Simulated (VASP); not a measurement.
# Ta2AlF3 (P4/mmm) in VASP: relaxation of cell and atoms with PBE

Aim: the relaxation of cell and atoms of Ta2AlF3 with PBE.

Program: VASP 6.6.1. These are calculated values, not measurements. Logs are shortened: lines on timing, memory, paths and dates and some standing lists are left out, and cuts for length are marked.

## (1) The cell of the first run

The structure is tetragonal, space group P4/mmm (No. 123). Conventional cell: a = 3.537 Å, b = 3.537 Å, c = 11.584 Å, α = 90.00°, β = 90.00°, γ = 90.00°. Ta (site symmetry 4/mmm) has 4 Al at 2.50 Å within 3.3 Å. Within 2.6 Å of Ta (site symmetry 4/mmm) lie 6 F at 1.87 to 2.50 Å. Al (site symmetry 4/mmm) has 4 Ta at 2.50 Å within 3.3 Å. F (site symmetry 4mm) has 1 Ta at 1.87 Å within 2.5 Å. F (site symmetry 4/mmm) has 4 Ta at 2.50 Å and 8 F at 3.12 Å within 3.3 Å.

The cell was generated, and may not be a known phase.

## (2) Relaxation of cell and atoms, PBE

File INCAR:

```
SYSTEM = Ta2AlF3
PREC = Accurate
ENCUT = 700
EDIFF = 1E-7
ISMEAR = 0
SIGMA = 0.1
LREAL = .FALSE.
LASPH = .TRUE.
NELM = 120
ALGO = Normal
ISIF = 3
LWAVE = .FALSE.
LCHARG = .FALSE.
GGA = PE
IBRION = 2
NSW = 100
EDIFFG = -0.01
GGA_COMPAT = .FALSE.
NELMIN = 4
```

File KPOINTS:

```
Automatic mesh
0
G
  10 10 4
  0 0 0
```

File POSCAR:

```
Ta2AlF3
1.0
    3.5374196097      0.0000000000      0.0000000000
    0.0000000000      3.5374196097      0.0000000000
    0.0000000000      0.0000000000     11.5841246663
Ta Al F
2 1 3
Direct
    0.5000000000      0.5000000000      0.0000000000
    0.0000000000      0.0000000000      0.5000000000
    0.0000000000      0.0000000000      0.0000000000
    0.0000000000      0.0000000000      0.6612709112
    0.0000000000      0.0000000000      0.3387290888
    0.5000000000      0.5000000000      0.5000000000
```

Potentials or basis: VASP PAW PBE potentials, release 64 (Ta_sv_GW, Al, F).

Launch:

```
$ cat potpaw_PBE.64/Ta_sv_GW/POTCAR potpaw_PBE.64/Al/POTCAR potpaw_PBE.64/F/POTCAR > POTCAR
$ mpirun -np 1 vasp_std > vasp.out
```

OUTCAR:

```text
SYSTEM = Ta2AlF3
   PREC = Accurate
   ENCUT = 700
   EDIFF = 1E-7
   ISMEAR = 0
   LREAL = .FALSE.
   LASPH = .TRUE.
   NELM = 120
   ISIF = 3
   GGA = PE
   IBRION = 2
   NSW = 100
   EDIFFG = -0.01
   NELMIN = 4

 ion  position               nearest neighbor table
   1  0.500  0.500  0.000-   3 2.50   3 2.50   3 2.50   3 2.50
   2  0.000  0.000  0.500-   4 1.87   5 1.87   6 2.50   6 2.50   6 2.50   6 2.50
   3  0.000  0.000  0.000-   1 2.50   1 2.50   1 2.50   1 2.50
   4  0.000  0.000  0.661-   2 1.87
   5  0.000  0.000  0.339-   2 1.87
   6  0.500  0.500  0.500-   2 2.50   2 2.50   2 2.50   2 2.50

  LATTYP: Found a simple tetragonal cell.
 ALAT       =     3.5374196097
 C/A-ratio  =     3.2747386356

  Lattice vectors:

 A1 = (   3.5374196097,   0.0000000000,   0.0000000000)
 A2 = (   0.0000000000,   3.5374196097,   0.0000000000)
 A3 = (   0.0000000000,   0.0000000000,  11.5841246663)

Analysis of symmetry for initial positions (statically):
=====================================================================
 Subroutine PRICEL returns:
 Original cell was already a primitive cell.

 Routine SETGRP: Setting up the symmetry group for a
 simple tetragonal supercell.

 Subroutine GETGRP returns: Found 16 space group operations
 (whereof 16 operations were pure point group operations)
 out of a pool of 16 trial point group operations.

The static configuration has the point symmetry D_4h.

Analysis of symmetry for dynamics (positions and initial velocities):
=====================================================================
 Subroutine PRICEL returns:
 Original cell was already a primitive cell.

 Routine SETGRP: Setting up the symmetry group for a
 simple tetragonal supercell.

 Subroutine GETGRP returns: Found 16 space group operations
 (whereof 16 operations were pure point group operations)
 out of a pool of 16 trial point group operations.

The dynamic configuration has the point symmetry D_4h.

 Subroutine INISYM returns: Found 16 space group operations
 (whereof 16 operations are pure point group operations),
 and found     1 'primitive' translations

----------------------------------------------------------------------------------------

                                     Primitive cell

  volume of cell :     144.9561

  direct lattice vectors                    reciprocal lattice vectors
     3.537419610  0.000000000  0.000000000     0.282691937  0.000000000  0.000000000
     0.000000000  3.537419610  0.000000000     0.000000000  0.282691937  0.000000000
     0.000000000  0.000000000 11.584124666     0.000000000  0.000000000  0.086325038

  length of vectors
     3.537419610  3.537419610 11.584124666     0.282691937  0.282691937  0.086325038

  position of ions in fractional coordinates (direct lattice)
     0.500000000  0.500000000  0.000000000
     0.000000000  0.000000000  0.500000000
     0.000000000  0.000000000  0.000000000
     0.000000000  0.000000000  0.661270911
     0.000000000  0.000000000  0.338729089
     0.500000000  0.500000000  0.500000000

  ion indices of the primitive-cell ions
   primitive index   ion index
                 1           1
                 2           2
                 3           3
                 4           4
                 5           5
                 6           6

----------------------------------------------------------------------------------------

 KPOINTS: Automatic mesh

Automatic generation of k-mesh.
 Grid dimensions read from file:
 generate k-points for:   10   10    4

 Generating k-lattice:

  Cartesian coordinates                     Fractional coordinates (reciprocal lattice)
     0.028269194  0.000000000  0.000000000     0.100000000  0.000000000  0.000000000
     0.000000000  0.028269194  0.000000000     0.000000000  0.100000000  0.000000000
     0.000000000  0.000000000  0.021581259     0.000000000  0.000000000  0.250000000

  Length of vectors
     0.028269194  0.028269194  0.021581259

  Shift w.r.t. Gamma in fractional coordinates (k-lattice)
     0.000000000  0.000000000  0.000000000

 Subroutine IBZKPT returns following result:
 ===========================================

 Found     63 irreducible k-points:

 Following reciprocal coordinates:
            Coordinates               Weight
  0.000000  0.000000  0.000000      1.000000
  0.100000  0.000000  0.000000      4.000000
  0.200000  0.000000  0.000000      4.000000
  0.300000  0.000000  0.000000      4.000000
  0.400000  0.000000  0.000000      4.000000
  0.500000  0.000000  0.000000      2.000000
[... 16 lines left out ...]
  0.100000  0.000000  0.250000      8.000000
  0.200000  0.000000  0.250000      8.000000
 [... further k-points ...]
   k-points           NKPTS =     63   k-points in BZ     NKDIM =     63   number of bands    NBANDS=     30
   number of dos      NEDOS =    301   number of ions     NIONS =      6
   total plane-waves  NPLWV = 102400
   dimension x,y,z NGX =    32 NGY =   32 NGZ =  100
   dimension x,y,z NGXF=    64 NGYF=   64 NGZF=  200
   ions per type =               2   1   3
   NGX,Y,Z   is equivalent  to a cutoff of  15.04, 15.04, 14.35 a.u.
   NGXF,Y,Z  is equivalent  to a cutoff of  30.08, 30.08, 28.70 a.u.
 SYSTEM =  Ta2AlF3
   PREC   = accura    normal or accurate (medium, high low for compatibility)
   ISTART =      0    job   : 0-new  1-cont  2-samecut
   ICHARG =      2    charge: 1-file 2-atom 10-const
   ISPIN  =      1    spin polarized calculation?
   LNONCOLLINEAR =      F non collinear calculations
   LSORBIT =      F    spin-orbit coupling
   LASPH  =      T    aspherical Exc in radial PAW
   ENCUT  =  700.0 eV  51.45 Ry    7.17 a.u.   7.63  7.63 24.99*2*pi/ulx,y,z
   NELM   =    120;   NELMIN=  4; NELMDL= -5     # of ELM steps
   EDIFF  = 0.1E-06   stopping-criterion for ELM
   LREAL  =      F    real-space projection
   EDIFFG = -.1E-01   stopping-criterion for IOM
   NSW    =    100    number of steps for IOM
   IBRION =      2    ionic relax: 0-MD 1-quasi-New 2-CG
   NFREE  =      1    steps in history (QN), initial steepest desc. (CG)
   ISIF   =      3    stress and relaxation
   ISYM   =      2    0-nonsym 1-usesym 2-fastsym
   POTIM  = 0.5000    time-step for ionic-motion
   TEBEG  =    0.0;   TEEND  =   0.0 temperature during run
   PSTRESS=    0.0 pullay stress
   NELECT =      50.0000    total number of electrons
   NUPDOWN=      -1.0000    fix difference up-down
   EMIN   =  10.00;   EMAX   =-10.00  energy-range for DOS
   EFERMI =   0.00;   METHOD = LEGACY
   ISMEAR =     0;   SIGMA  =   0.10  broadening in eV -4-tet -1-fermi 0-gaus
   EFERMI_NEDOS =   21; number of points for ismear=-14 and -15
   IALGO  =     38    algorithm
   IMIX   =      4    mixing-type and parameters
     AMIX     =   0.40;   BMIX     =  1.00
     AMIX_MAG =   1.60;   BMIX_MAG =  1.00
  volume/ion in A,a.u.               =      24.16       163.04
  Fermi-wavevector in a.u.,A,eV,Ry     =   1.148117  2.169626 17.934819  1.318172
  Thomas-Fermi vector in A             =   2.284793
   LORBIT       =      0    0 simple, 1 ext, 2 COOP (PROOUT), +10 PAW based schemes
   GGA     = PE    functional components
   LHFCALC =     F    Hartree Fock is set to
   AEXX    =    0.0000 exact exchange contribution
   IVDW    =     0    specifies the selected vdW correction
   LEPSILON=     F    determine dielectric tensor
   LRPA    =     F    only Hartree local field effects (RPA)
 conjugate gradient relaxation of ions
 non-spin polarized calculation
 Gauss-broadening in eV      SIGMA  =   0.10
  energy-cutoff  :      700.00
  volume of cell :      144.96
 maximum number of plane-waves:      6124
 NGX is ok and might be reduce to    32

--------------------------------------- Ionic step        1  -------------------------------------------

 number of electron      50.0000005 magnetization

 Free energy of the ion-electron system (eV)
  ---------------------------------------------------
  ext. energy  EPLUGINS =         0.00000000
  ---------------------------------------------------
  free energy    TOTEN  =       -42.19519113 eV

  energy without entropy =      -42.16910561  energy(sigma->0) =      -42.18214837

------------------------ aborting loop because EDIFF is reached ----------------------------------------

  FORCE on cell =-STRESS in cart. coord.  units (eV):
  Direction    XX          YY          ZZ          XY          YZ          ZX
  --------------------------------------------------------------------------------------
  -------------------------------------------------------------------------------------
  Total        0.1267608      0.1267608      0.6379802      0.0000000      0.0000000      0.0000000
  in kB        1.4010675      1.4010675      7.0514977      0.0000000      0.0000000      0.0000000
  external PRESSURE =       3.2845443 kB  Pullay stress =       0.0000000 kB
[... 145 lines left out ...]
  energy  without entropy=      -42.1700106781  energy(sigma->0) =      -42.18305178

--------------------------------------- Ionic step        5  -------------------------------------------

 number of electron      50.0000003 magnetization

 Free energy of the ion-electron system (eV)
  ---------------------------------------------------
  ext. energy  EPLUGINS =         0.00000000
  ---------------------------------------------------
  free energy    TOTEN  =       -42.19612701 eV

  energy without entropy =      -42.17000984  energy(sigma->0) =      -42.18306843

 E-fermi :   2.3120     XC(G=0):  -8.0084

 val. band max:        2.3018412555   @ k =   0.1000   0.0000   0.5000
 cond. band min:       2.3203099539   @ k =   0.5000   0.5000   0.0000
 fundamental gap:      0.0184686984
 Fermi energy:         2.3119814038

 k-point     1 :       0.0000    0.0000    0.0000
  band No.  band energies     occupation
      1     -68.2534      2.00000
      2     -65.8001      2.00000
      3     -35.2670      2.00000
      4     -34.4050      2.00000
      5     -34.4050      2.00000
      6     -32.7491      2.00000
[... 781 lines left out ...]
     29       3.5184      0.00000
     30       3.7369      0.00000

 [... further k-points ...]

------------------------ aborting loop because EDIFF is reached ----------------------------------------

  FORCE on cell =-STRESS in cart. coord.  units (eV):
  Direction    XX          YY          ZZ          XY          YZ          ZX
  --------------------------------------------------------------------------------------
  -------------------------------------------------------------------------------------
  Total       -0.0085366     -0.0085366      0.0213947      0.0000000      0.0000000      0.0000000
  in kB       -0.0940593     -0.0940593      0.2357337      0.0000000      0.0000000      0.0000000
  external PRESSURE =       0.0158717 kB  Pullay stress =       0.0000000 kB
[... 21 lines left out ...]
  FREE ENERGIE OF THE ION-ELECTRON SYSTEM (eV)
  ---------------------------------------------------
  free  energy   TOTEN  =       -42.1961270120 eV

  energy  without entropy=      -42.1700098427  energy(sigma->0) =      -42.18306843

 reached required accuracy - stopping structural energy minimisation
```

Wall time 50 min (1 thread of Intel Xeon Platinum 8259CL at 2.50GHz (Skylake/Cascade Lake), shared host); peak memory 0.63 GiB.

What came out:

```yaml
Free_energy: -42.1961 eV
Relaxed_volume: 24.24 Å³/atom
Relaxed_cell: a = 3.540 Å, b = 3.540 Å, c = 11.602 Å, α = 90.00°, β = 90.00°, γ = 90.00°
Space_group_after_relaxing_to_0.1_Å: P4/mmm (No. 123)
Energy_gained_by_relaxing: 0.2 meV/atom
Ionic_steps: 5
Pressure_after_relaxing: 0.0 GPa
Band_gap_on_the_k_mesh: zero (bands 25 and 26 overlap by 0.81 eV)
```

The path:
| step | energy change (eV) | largest force (eV/Å) | pressure (GPa) | volume (Å³) |
| --- | --- | --- | --- | --- |
| 1 | 0.0000 | 0.1600 | 0.33 | 144.96 |
| 2 | 0.0040 | 0.3893 | -0.58 | 146.00 |
| 3 | -0.0009 | 0.0098 | 0.05 | 145.27 |
| 4 | -0.0009 | 0.0064 | 0.05 | 145.26 |
| 5 | -0.0009 | 0.0015 | 0.00 | 145.41 |

Final structure:
```
CELL_PARAMETERS angstrom
3.54025 0.00000 0.00000
0.00000 3.54025 0.00000
0.00000 0.00000 11.60183
ATOMIC_POSITIONS crystal
Ta 0.50000 0.50000 0.00000
Ta 0.00000 0.00000 0.50000
Al 0.00000 0.00000 0.00000
F 0.00000 0.00000 0.66145
F 0.00000 0.00000 0.33855
F 0.50000 0.50000 0.50000
```

Caveat: spin-orbit coupling is left out, which moves the levels of the heavy elements.
